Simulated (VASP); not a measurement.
Write the native input for VASP 6.6.1 that does the following.

```
Task                   : single point
Functional             : PBE
Potentials or basis    : VASP PAW PBE potentials, release 64 (Pt)
Cutoff                 : 500 eV
k mesh                 : 8 × 8 × 8
Occupations            : gaussian, width 0.1 eV
Spin                   : no spin polarisation
Dipole correction      : no
Further INCAR settings : ALGO = Normal; EDIFF = 1e-06; NBANDS = 11
```

The structure of Pt lies in POSCAR:

```
Pt
1.0
    0.0000000000      1.9836070079      1.9836070079
    1.9836070079      0.0000000000      1.9836070079
    1.9836070079      1.9836070079      0.0000000000
Pt
1
Direct
    0.0000000000      0.0000000000      0.0000000000
```

These files were run (other wordings do the same):

INCAR

```
SYSTEM = Pt
  PREC = Accurate
  ENCUT = 500
  EDIFF = 1E-6
  ISMEAR = 0
  SIGMA = 0.1
  LREAL = .FALSE.
  LASPH = .TRUE.
  NELM = 120
  ALGO = Normal
  ISIF = 2
  LWAVE = .FALSE.
  LCHARG = .TRUE.
  GGA = PE
  LELF = .TRUE.
  LVHAR = .TRUE.
  NBANDS = 11
  GGA_COMPAT = .FALSE.
```

KPOINTS

```
regular mesh
0
G
  8 8 8
  0 0 0
```

Potentials or basis: VASP PAW PBE potentials, release 64 (Pt).

Command:

```console
$ cat potpaw_PBE.64/Pt/POTCAR > POTCAR
$ mpirun -np 1 vasp_std > vasp.out
```

Results of the run:

| Property | Result |
| --- | --- |
| Pressure | -0.6 GPa |
| Band gap on the k mesh | zero (bands 5 and 6 overlap by 2.09 eV) |

Caveat: spin-orbit coupling is left out, which moves the levels of the heavy elements.

It took 4.4 s on 1 thread of Intel Xeon 8481C, on a shared host, peak memory 0.13 GiB.
